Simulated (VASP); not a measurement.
# MgS (I-4m2) in VASP: single point with HSE06

Aim: the single point of MgS with HSE06.

Program: VASP 6.6.1. These are calculated values, not measurements. Logs are shortened: lines on timing, memory, paths and dates and some standing lists are left out, and cuts for length are marked.

## Step 1: The cell of the first run

The structure is tetragonal, space group I-4m2 (No. 119). Conventional cell: a = 3.883 Å, b = 3.883 Å, c = 5.883 Å, α = 90.00°, β = 90.00°, γ = 90.00°. Mg (site symmetry -4m2) has 4 S at 2.44 Å within 3.2 Å. S (site symmetry -4m2) has 4 Mg at 2.44 Å within 3.2 Å.

## Step 2: Single point, HSE06 (epitaxial xy strain -3.0%)

Input file POSCAR:

```
MgS
1.0
    0.0000000000      2.7459505360      2.9415026199
    2.7459505360      0.0000000000      2.9415026199
    2.7459505360      2.7459505360      0.0000000000
Mg S
1 1
Direct
    0.0000000000      0.0000000000      0.0000000000
    0.2500000000      0.2500000000      0.2500000000
```

Input file INCAR.step1:

```
ALGO     = Normal         # electronic algorithm
EDIFF    = 1E-5           # SCF threshold, eV
ENCUT    = 520            # plane-wave cutoff, eV
GGA      = PE             # functional
ISIF     = 2              # what is computed and relaxed
ISMEAR   = 0              # smearing method
LASPH    = True           # aspherical terms in the spheres
LCHARG   = False          # write CHGCAR
LREAL    = False          # projectors in reciprocal space
LWAVE    = True           # write WAVECAR
NBANDS   = 11             # bands
NELM     = 80             # most SCF steps
PREC     = Accurate       # precision mode
SIGMA    = 0.01           # smearing width, eV
```

Input file INCAR.step2:

```
ALGO     = Normal         # electronic algorithm
EDIFF    = 1E-6           # SCF threshold, eV
ENCUT    = 520            # plane-wave cutoff, eV
GGA      = PE             # functional
HFSCREEN = 0.2079         # screening, 1/A
ISIF     = 2              # what is computed and relaxed
ISMEAR   = 0              # smearing method
ISTART   = 1            
LASPH    = True           # aspherical terms in the spheres
LCHARG   = False          # write CHGCAR
LHFCALC  = True           # exact exchange
LREAL    = False          # projectors in reciprocal space
LWAVE    = False          # write WAVECAR
NBANDS   = 11             # bands
NELM     = 80             # most SCF steps
PREC     = Accurate       # precision mode
PRECFOCK = Normal       
SIGMA    = 0.01           # smearing width, eV
```

Input file KPOINTS:

```
k-points
0
Gamma
  6 6 6
```

Potentials or basis: VASP PAW PBE potentials, release 64 (Mg, S).

On the command line:

```bash
cat potpaw_PBE.64/Mg/POTCAR potpaw_PBE.64/S/POTCAR > POTCAR
cp INCAR.step1 INCAR
mpirun -np 1 vasp_std > vasp.out
cp INCAR.step2 INCAR
mpirun -np 1 vasp_std > vasp.out
```

OUTCAR:

```text
EDIFF = 1E-6
   ENCUT = 520
   GGA = PE
   HFSCREEN = 0.2079
   ISIF = 2
   ISMEAR = 0
   ISTART = 1
   LASPH = True
   LHFCALC = True
   LREAL = False
   NELM = 80
   PREC = Accurate
   PRECFOCK = Normal

 ion  position               nearest neighbor table
   1  0.000  0.000  0.000-   2 2.44   2 2.44   2 2.44   2 2.44
   2  0.250  0.250  0.250-   1 2.44   1 2.44   1 2.44   1 2.44

  LATTYP: Found a body centered tetragonal cell.
 ALAT       =     3.8833604896
 C/A-ratio  =     1.5149263777

  Lattice vectors:

 A1 = (  -2.7459505360,   0.0000000000,   2.9415026199)
 A2 = (   2.7459505360,   0.0000000000,   2.9415026199)
 A3 = (   0.0000000000,   2.7459505360,  -2.9415026199)

Analysis of symmetry for initial positions (statically):
=====================================================================
 Subroutine PRICEL returns:
 Original cell was already a primitive cell.

 Routine SETGRP: Setting up the symmetry group for a
 body centered tetragonal supercell.

 Subroutine GETGRP returns: Found  8 space group operations
 (whereof  8 operations were pure point group operations)
 out of a pool of 16 trial point group operations.

The static configuration has the point symmetry D_2d.

Analysis of symmetry for dynamics (positions and initial velocities):
=====================================================================
 Subroutine PRICEL returns:
 Original cell was already a primitive cell.

 Routine SETGRP: Setting up the symmetry group for a
 body centered tetragonal supercell.

 Subroutine GETGRP returns: Found  8 space group operations
 (whereof  8 operations were pure point group operations)
 out of a pool of 16 trial point group operations.

The dynamic configuration has the point symmetry D_2d.

 Subroutine INISYM returns: Found  8 space group operations
 (whereof  8 operations are pure point group operations),
 and found     1 'primitive' translations

----------------------------------------------------------------------------------------

                                     Primitive cell

  volume of cell :      44.3593

  direct lattice vectors                    reciprocal lattice vectors
     0.000000000  2.745950536  2.941502620    -0.182086310  0.182086310  0.169981151
     2.745950536  0.000000000  2.941502620     0.182086310 -0.182086310  0.169981151
     2.745950536  2.745950536  0.000000000     0.182086310  0.182086310 -0.169981151

  length of vectors
     4.024013172  4.024013172  3.883360490     0.308552167  0.308552167  0.308552167

  position of ions in fractional coordinates (direct lattice)
     0.000000000  0.000000000  0.000000000
     0.250000000  0.250000000  0.250000000

  ion indices of the primitive-cell ions
   primitive index   ion index
                 1           1
                 2           2

----------------------------------------------------------------------------------------

 KPOINTS: k-points

Automatic generation of k-mesh.
 Grid dimensions read from file:
 generate k-points for:    6    6    6

 Generating k-lattice:

  Cartesian coordinates                     Fractional coordinates (reciprocal lattice)
    -0.030347718  0.030347718  0.028330192     0.166666667  0.000000000  0.000000000
     0.030347718 -0.030347718  0.028330192     0.000000000  0.166666667  0.000000000
     0.030347718  0.030347718 -0.028330192     0.000000000  0.000000000  0.166666667

  Length of vectors
     0.051425361  0.051425361  0.051425361

  Shift w.r.t. Gamma in fractional coordinates (k-lattice)
     0.000000000  0.000000000  0.000000000

 Subroutine IBZKPT returns following result:
 ===========================================

 Found     30 irreducible k-points:

 Following reciprocal coordinates:
            Coordinates               Weight
  0.000000  0.000000  0.000000      1.000000
  0.166667  0.000000  0.000000      8.000000
  0.333333  0.000000  0.000000      8.000000
  0.500000  0.000000  0.000000      4.000000
  0.166667  0.166667  0.000000      2.000000
  0.333333  0.166667  0.000000      8.000000
[... 16 lines left out ...]
  0.333333  0.000000  0.333333      4.000000
  0.500000 -0.000000  0.333333     16.000000
 [... further k-points ...]
   k-points           NKPTS =     30   k-points in BZ     NKDIM =    216   number of bands    NBANDS=     11
   number of dos      NEDOS =    301   number of ions     NIONS =      2
   total plane-waves  NPLWV =  27000
   dimension x,y,z NGX =    30 NGY =   30 NGZ =   30
   dimension x,y,z NGXF=    60 NGYF=   60 NGZF=   60
   ions per type =               1   1
   NGX,Y,Z   is equivalent  to a cutoff of  12.39, 12.39, 12.84 a.u.
   NGXF,Y,Z  is equivalent  to a cutoff of  24.79, 24.79, 25.69 a.u.
 SYSTEM =  unknown system
   PREC   = accura    normal or accurate (medium, high low for compatibility)
   ISTART =      1    job   : 0-new  1-cont  2-samecut
   ICHARG =      0    charge: 1-file 2-atom 10-const
   ISPIN  =      1    spin polarized calculation?
   LNONCOLLINEAR =      F non collinear calculations
   LSORBIT =      F    spin-orbit coupling
   LASPH  =      T    aspherical Exc in radial PAW
   ENCUT  =  520.0 eV  38.22 Ry    6.18 a.u.   7.48  7.48  7.22*2*pi/ulx,y,z
   NELM   =     80;   NELMIN=  2; NELMDL=  0     # of ELM steps
   EDIFF  = 0.1E-05   stopping-criterion for ELM
   LREAL  =      F    real-space projection
   EDIFFG = 0.1E-04   stopping-criterion for IOM
   NSW    =      0    number of steps for IOM
   IBRION =     -1    ionic relax: 0-MD 1-quasi-New 2-CG
   NFREE  =      0    steps in history (QN), initial steepest desc. (CG)
   ISIF   =      2    stress and relaxation
   ISYM   =      3    0-nonsym 1-usesym 2-fastsym
   POTIM  = 0.5000    time-step for ionic-motion
   TEBEG  =    0.0;   TEEND  =   0.0 temperature during run
   PSTRESS=    0.0 pullay stress
   NELECT =       8.0000    total number of electrons
   NUPDOWN=      -1.0000    fix difference up-down
   EMIN   =  10.00;   EMAX   =-10.00  energy-range for DOS
   EFERMI =   0.00;   METHOD = LEGACY
   ISMEAR =     0;   SIGMA  =   0.01  broadening in eV -4-tet -1-fermi 0-gaus
   EFERMI_NEDOS =   21; number of points for ismear=-14 and -15
   IALGO  =     38    algorithm
   IMIX   =      1    mixing-type and parameters
     AMIX     =   0.40;   BMIX     =  1.00
     AMIX_MAG =   1.60;   BMIX_MAG =  1.00
  volume/ion in A,a.u.               =      22.18       149.68
  Fermi-wavevector in a.u.,A,eV,Ry     =   0.924932  1.747869 11.639781  0.855500
  Thomas-Fermi vector in A             =   2.050732
   LORBIT       =      0    0 simple, 1 ext, 2 COOP (PROOUT), +10 PAW based schemes
   GGA     = PE    functional components
   LHFCALC =     T    Hartree Fock is set to
   PRECFOCK=normal    Normal, Fast or Accurate (Low or Medium for compatibility)
   ENCUT4O =  -1.0   cutoff for four orbital integrals eV
   NKREDX  =     1    reduce k-point grid by
   NKREDY  =     1    reduce k-point grid by
   NKREDZ  =     1    reduce k-point grid by
   AEXX    =    0.2500 exact exchange contribution
   HFSCREEN=    0.2079 screening length (either q_TF or 0.3 A-1)
   HFSCREENC=   0.2079 screening length for correlation (either q_TF or 0.3 A-1)
   ENCUTFOCK=  -1.0 apply spherical cutoff to Coloumb kernel
   IVDW    =     0    specifies the selected vdW correction
   LEPSILON=     F    determine dielectric tensor
   LRPA    =     F    only Hartree local field effects (RPA)
 non-spin polarized calculation
 Gauss-broadening in eV      SIGMA  =   0.01
  energy-cutoff  :      520.00
  volume of cell :       44.36
 maximum number of plane-waves:      1211
 NGX is ok and might be reduce to    30

 number of electron       8.0000000 magnetization

 Free energy of the ion-electron system (eV)
  ---------------------------------------------------
  ext. energy  EPLUGINS =         0.00000000
  ---------------------------------------------------
  free energy    TOTEN  =        -9.83082770 eV

  energy without entropy =       -9.83082770  energy(sigma->0) =       -9.83082770

 E-fermi :   0.6236     XC(G=0):  -7.0917

 val. band max:        0.5549900079   @ k =   0.0000   0.0000   0.0000
 cond. band min:       5.0882047429   @ k =   0.0000   0.0000   0.0000
 fundamental gap:      4.5332147350
 Fermi energy:         0.6235676538

 k-point     1 :       0.0000    0.0000    0.0000
  band No.  band energies     occupation
      1     -12.0258      2.00000
      2       0.3390      2.00000
      3       0.5550      2.00000
      4       0.5550      2.00000
      5       5.0882      0.00000
      6       9.6937      0.00000
      7       9.7716      0.00000
      8       9.7716      0.00000
      9      12.0437      0.00000
     10      13.3587      0.00000
     11      14.7763      0.00000

 k-point     2 :       0.1667    0.0000    0.0000
  band No.  band energies     occupation
      1     -11.8512      2.00000
      2      -0.6635      2.00000
      3       0.2775      2.00000
      4       0.4886      2.00000
      5       6.1218      0.00000
      6       9.4165      0.00000
      7       9.9342      0.00000
      8      10.1076      0.00000
      9      11.6810      0.00000
     10      12.4877      0.00000
     11      14.7290      0.00000

 k-point     3 :       0.3333    0.0000    0.0000
  band No.  band energies     occupation
      1     -11.4589      2.00000
      2      -2.2986      2.00000
      3       0.0270      2.00000
      4       0.3669      2.00000
      5       6.7796      0.00000
      6       9.3139      0.00000
      7      10.0077      0.00000
      8      10.0919      0.00000
      9      13.0857      0.00000
     10      13.1196      0.00000
     11      14.1861      0.00000
[... 267 lines left out ...]
 k-point    23 :       0.3333    0.0000    0.3333
  band No.  band energies     occupation
      1     -11.2412      2.00000
      2      -1.9781      2.00000
      3      -0.5379      2.00000
      4      -0.5096      2.00000
      5       6.1757      0.00000
      6       7.5871      0.00000
      7      11.4866      0.00000
      8      11.8526      0.00000
      9      12.9150      0.00000
     10      14.3429      0.00000
     11      17.4273      0.00000

 k-point    24 :       0.5000   -0.0000    0.3333
  band No.  band energies     occupation
      1     -11.0162      2.00000
      2      -2.3352      2.00000
      3      -1.0852      2.00000
      4      -0.6138      2.00000
      5       6.0298      0.00000
      6       7.8916      0.00000
      7      11.3679      0.00000
      8      12.3704      0.00000
      9      13.9387      0.00000
     10      15.5189      0.00000
     11      16.7855      0.00000

 [... further k-points ...]
[... 5 lines left out ...]
  --------------------------------------------------------------------------------------
  -------------------------------------------------------------------------------------
  Total        0.4884791      0.4884791     -0.0397078      0.0000000      0.0000000     -0.0000000
  in kB       17.6429781     17.6429781     -1.4341748      0.0000000      0.0000000     -0.0000000
  external PRESSURE =      11.2839271 kB  Pullay stress =       0.0000000 kB

 VOLUME and BASIS-vectors are now :
 -----------------------------------------------------------------------------
  energy-cutoff  :      520.00
  volume of cell :       44.36
      direct lattice vectors                 reciprocal lattice vectors
     0.000000000  2.745950536  2.941502620    -0.182086310  0.182086310  0.169981151
     2.745950536  0.000000000  2.941502620     0.182086310 -0.182086310  0.169981151
     2.745950536  2.745950536  0.000000000     0.182086310  0.182086310 -0.169981151

 POSITION                                       TOTAL-FORCE (eV/Angst)
 -----------------------------------------------------------------------------------
      0.00000      0.00000      0.00000        -0.000000     -0.000000     -0.000000
      1.37298      1.37298      1.47075         0.000000      0.000000      0.000000
 -----------------------------------------------------------------------------------
    total drift:                                0.000001      0.000001      0.000000

  FREE ENERGIE OF THE ION-ELECTRON SYSTEM (eV)
  ---------------------------------------------------
  free  energy   TOTEN  =        -9.8308276993 eV

  energy  without entropy=       -9.8308276993  energy(sigma->0) =       -9.83082770
```

Run time: 32 min. Hardware: 1 thread of AMD EPYC 7R43 (Zen 3), shared host; peak memory 0.26 GiB.

What came out:

| Item | Value |
| --- | --- |
| Free energy | -9.8308 eV |
| Pressure | 1.1 GPa |
| Band gap on the k mesh | 4.53 eV |

Caveat: the cell differs from its parent crystal (epitaxial xy strain -3.0%); the structure was generated, so it needn't be the stable form of MgS; the PAW data sets were made with another functional, which shifts forces and pressure a little.
